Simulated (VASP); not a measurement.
# TmInO2 (P4/mmm) in VASP: single point with PBE

Aim: the single point of TmInO2 with PBE.

Everything below comes from runs of VASP 6.6.1. Logs are shortened: lines on timing, memory, paths and dates and some standing lists are left out, and cuts for length are marked.

### 1 The cell of the first run

It takes space group P4/mmm (No. 123, tetragonal). The conventional cell has a = 4.555 Å, b = 4.555 Å, c = 3.587 Å, α = 90.00°, β = 90.00°, γ = 90.00°. Tm (site symmetry 4/mmm) has 4 O at 2.28 Å within 3.0 Å. Within 3.0 Å of In (site symmetry 4/mmm) lie 4 O at 2.28 Å. O (site symmetry mmm) has 2 Tm at 2.28 Å and 2 In at 2.28 Å within 3.0 Å.

The cell was generated, and may not be a known phase.

### 2 Single point, PBE

Input file INCAR:

```
SYSTEM = TmInO2
  PREC = Accurate
  ENCUT = 600
  EDIFF = 1E-6
  ISMEAR = 0
  SIGMA = 0.15
  LREAL = .False.
  LASPH = .True.
  NELM = 200
  ALGO = Normal
  ISIF = 2
  LWAVE = .False.
  LCHARG = .False.
  GGA = PE
  NBANDS = 32
  GGA_COMPAT = .False.
  LMAXMIX = 6
```

Input file KPOINTS:

```
Automatic mesh
0
Gamma
  3 3 4
  0 0 0
```

Input file POSCAR:

```
TmInO2
1.0
    4.5545225614      0.0000000000      0.0000000000
    0.0000000000      4.5545225614      0.0000000000
    0.0000000000      0.0000000000      3.5866052160
Tm In O
1 1 2
Direct
    0.0000000000      0.0000000000      0.5000000000
    0.5000000000      0.5000000000      0.5000000000
    0.5000000000      0.0000000000      0.5000000000
    0.0000000000      0.5000000000      0.5000000000
```

Potentials or basis: VASP PAW PBE potentials, release 64 (Tm, In_d, O).

Launch:

```console
> cat potpaw_PBE.64/Tm/POTCAR potpaw_PBE.64/In_d/POTCAR potpaw_PBE.64/O/POTCAR > POTCAR
> mpirun -np 1 vasp_std > vasp.out
```

OUTCAR:

```text
SYSTEM = TmInO2
   PREC = Accurate
   ENCUT = 600
   EDIFF = 1E-6
   ISMEAR = 0
   LREAL = .False.
   LASPH = .True.
   NELM = 200
   ISIF = 2
   GGA = PE

 ion  position               nearest neighbor table
   1  0.000  0.000  0.500-   3 2.28   4 2.28   4 2.28   3 2.28   2 3.22   2 3.22   2 3.22   2 3.22

   2  0.500  0.500  0.500-   3 2.28   4 2.28   3 2.28   4 2.28   1 3.22   1 3.22   1 3.22   1 3.22

   3  0.500  0.000  0.500-   1 2.28   2 2.28   2 2.28   1 2.28
   4  0.000  0.500  0.500-   1 2.28   2 2.28   1 2.28   2 2.28

  LATTYP: Found a simple tetragonal cell.
 ALAT       =     4.5545225614
 C/A-ratio  =     0.7874821494

  Lattice vectors:

 A1 = (   4.5545225614,   0.0000000000,   0.0000000000)
 A2 = (   0.0000000000,   4.5545225614,   0.0000000000)
 A3 = (   0.0000000000,   0.0000000000,   3.5866052160)

Analysis of symmetry for initial positions (statically):
=====================================================================
 Subroutine PRICEL returns:
 Original cell was already a primitive cell.

 Routine SETGRP: Setting up the symmetry group for a
 simple tetragonal supercell.

 Subroutine GETGRP returns: Found 16 space group operations
 (whereof 16 operations were pure point group operations)
 out of a pool of 16 trial point group operations.

The static configuration has the point symmetry D_4h.

Analysis of symmetry for dynamics (positions and initial velocities):
=====================================================================
 Subroutine PRICEL returns:
 Original cell was already a primitive cell.

 Routine SETGRP: Setting up the symmetry group for a
 simple tetragonal supercell.

 Subroutine GETGRP returns: Found 16 space group operations
 (whereof 16 operations were pure point group operations)
 out of a pool of 16 trial point group operations.

The dynamic configuration has the point symmetry D_4h.

 Subroutine INISYM returns: Found 16 space group operations
 (whereof 16 operations are pure point group operations),
 and found     1 'primitive' translations

----------------------------------------------------------------------------------------

                                     Primitive cell

  volume of cell :      74.3994

  direct lattice vectors                    reciprocal lattice vectors
     4.554522561  0.000000000  0.000000000     0.219561982  0.000000000  0.000000000
     0.000000000  4.554522561  0.000000000     0.000000000  0.219561982  0.000000000
     0.000000000  0.000000000  3.586605216     0.000000000  0.000000000  0.278815186

  length of vectors
[... 70 lines left out ...]
   EDIFF  = 0.1E-05   stopping-criterion for ELM
   LREAL  =      F    real-space projection
   EDIFFG = 0.1E-04   stopping-criterion for IOM
   NSW    =      0    number of steps for IOM
   IBRION =     -1    ionic relax: 0-MD 1-quasi-New 2-CG
   NFREE  =      0    steps in history (QN), initial steepest desc. (CG)
   ISIF   =      2    stress and relaxation
   ISYM   =      2    0-nonsym 1-usesym 2-fastsym
   POTIM  = 0.5000    time-step for ionic-motion
   TEBEG  =    0.0;   TEEND  =   0.0 temperature during run
   PSTRESS=    0.0 pullay stress
   NELECT =      48.0000    total number of electrons
   NUPDOWN=      -1.0000    fix difference up-down
   EMIN   =  10.00;   EMAX   =-10.00  energy-range for DOS
   EFERMI =   0.00;   METHOD = LEGACY
   ISMEAR =     0;   SIGMA  =   0.15  broadening in eV -4-tet -1-fermi 0-gaus
   EFERMI_NEDOS =   21; number of points for ismear=-14 and -15
   IALGO  =     38    algorithm
   IMIX   =      4    mixing-type and parameters
     AMIX     =   0.40;   BMIX     =  1.00
     AMIX_MAG =   1.60;   BMIX_MAG =  1.00
  volume/ion in A,a.u.               =      18.60       125.52
  Fermi-wavevector in a.u.,A,eV,Ry     =   1.414595  2.673197 27.226336  2.001079
  Thomas-Fermi vector in A             =   2.536121
   LORBIT       =      0    0 simple, 1 ext, 2 COOP (PROOUT), +10 PAW based schemes
   GGA     = PE    functional components
   LHFCALC =     F    Hartree Fock is set to
   AEXX    =    0.0000 exact exchange contribution
   IVDW    =     0    specifies the selected vdW correction
   LEPSILON=     F    determine dielectric tensor
   LRPA    =     F    only Hartree local field effects (RPA)
 non-spin polarized calculation
 Gauss-broadening in eV      SIGMA  =   0.15
  energy-cutoff  :      600.00
  volume of cell :       74.40
 maximum number of plane-waves:      2508
   NGX = 19   NGY = 19   NGZ = 15

 number of electron      48.0000013 magnetization

 Free energy of the ion-electron system (eV)
  ---------------------------------------------------
  ext. energy  EPLUGINS =         0.00000000
  ---------------------------------------------------
  free energy    TOTEN  =       -22.55425131 eV

  energy without entropy =      -22.36959002  energy(sigma->0) =      -22.46192067

 E-fermi :   4.1295     XC(G=0):  -9.9583

 val. band max:        4.0961035576   @ k =   0.3333   0.0000   0.2500
 cond. band min:       4.1306552203   @ k =   0.0000   0.0000   0.0000
 fundamental gap:      0.0345516626
 Fermi energy:         4.1294779651

 k-point     1 :       0.0000    0.0000    0.0000
  band No.  band energies     occupation
      1     -45.5832      2.00000
      2     -19.0106      2.00000
      3     -18.9902      2.00000
      4     -18.9902      2.00000
      5     -14.7211      2.00000
      6     -14.5518      2.00000
[... 304 lines left out ...]
     31      10.5496      0.00000
     32      11.7863      0.00000

------------------------ aborting loop because EDIFF is reached ----------------------------------------

  FORCE on cell =-STRESS in cart. coord.  units (eV):
  Direction    XX          YY          ZZ          XY          YZ          ZX
  --------------------------------------------------------------------------------------
  -------------------------------------------------------------------------------------
  Total        1.2884473      1.2884473      1.0578011      0.0000000     -0.0000000     -0.0000000
  in kB       27.7464843     27.7464843     22.7795594      0.0000000     -0.0000000     -0.0000000
  external PRESSURE =      26.0908426 kB  Pullay stress =       0.0000000 kB

 VOLUME and BASIS-vectors are now :
 -----------------------------------------------------------------------------
  energy-cutoff  :      600.00
  volume of cell :       74.40
      direct lattice vectors                 reciprocal lattice vectors
     4.554522561  0.000000000  0.000000000     0.219561982  0.000000000  0.000000000
     0.000000000  4.554522561  0.000000000     0.000000000  0.219561982  0.000000000
     0.000000000  0.000000000  3.586605216     0.000000000  0.000000000  0.278815186

 POSITION                                       TOTAL-FORCE (eV/Angst)
 -----------------------------------------------------------------------------------
      0.00000      0.00000      1.79330         0.000000      0.000000      0.000000
      2.27726      2.27726      1.79330         0.000000      0.000000      0.000000
      2.27726      0.00000      1.79330         0.000000      0.000000      0.000000
      0.00000      2.27726      1.79330         0.000000      0.000000      0.000000
 -----------------------------------------------------------------------------------
    total drift:                                0.000000      0.000000      0.000000

  FREE ENERGIE OF THE ION-ELECTRON SYSTEM (eV)
  ---------------------------------------------------
  free  energy   TOTEN  =       -22.5542513086 eV

  energy  without entropy=      -22.3695900216  energy(sigma->0) =      -22.46192067
```

stdout:

```text
POSCAR found type information on POSCAR TmInO
 POSCAR found :  3 types and       4 ions
 scaLAPACK will be used
 LDA part: xc-table for (Slater+PW92), standard interpolation
 POSCAR, INCAR and KPOINTS ok, starting setup
 FFT: planning ... GRIDC
 FFT: planning ... GRID_SOFT
 FFT: planning ... GRID
 WAVECAR not read
 entering main loop
```

It took 49 s on 1 thread of Intel Xeon 8481C, shared host; peak memory 0.21 GiB.

Results:

| Quantity | Value |
| --- | --- |
| Free energy | -22.5543 eV |
| Pressure | 2.6 GPa |
| Band gap on the k mesh | zero (bands 24 and 25 overlap by 0.22 eV) |

Levels at points of the mesh, in eV from the Fermi level:
```
           k point  band 20  band 21  band 22  band 23  band 24  band 25  band 26  band 27  band 28  band 29
(0.00, 0.00, 0.00)    -0.20    -0.16    -0.10    -0.09     0.00     0.00     0.09     3.45     5.22     5.22
(0.00, 0.00, 0.50)    -0.18    -0.14    -0.14    -0.12     0.06     0.06     1.24     2.27     2.27     3.98
```

Caveat: the k points lie up to 0.46 Å⁻¹ apart; spin-orbit coupling is left out, which moves the levels of the heavy elements; the run has no spin polarisation; semilocal functionals describe open f shells poorly, which spoils levels, moments and volumes. Spin polarisation is off, so any magnetic state and its effect on volume and gap are missing.

The gap in the log of VASP goes by the Fermi energy; the results here count the filled bands.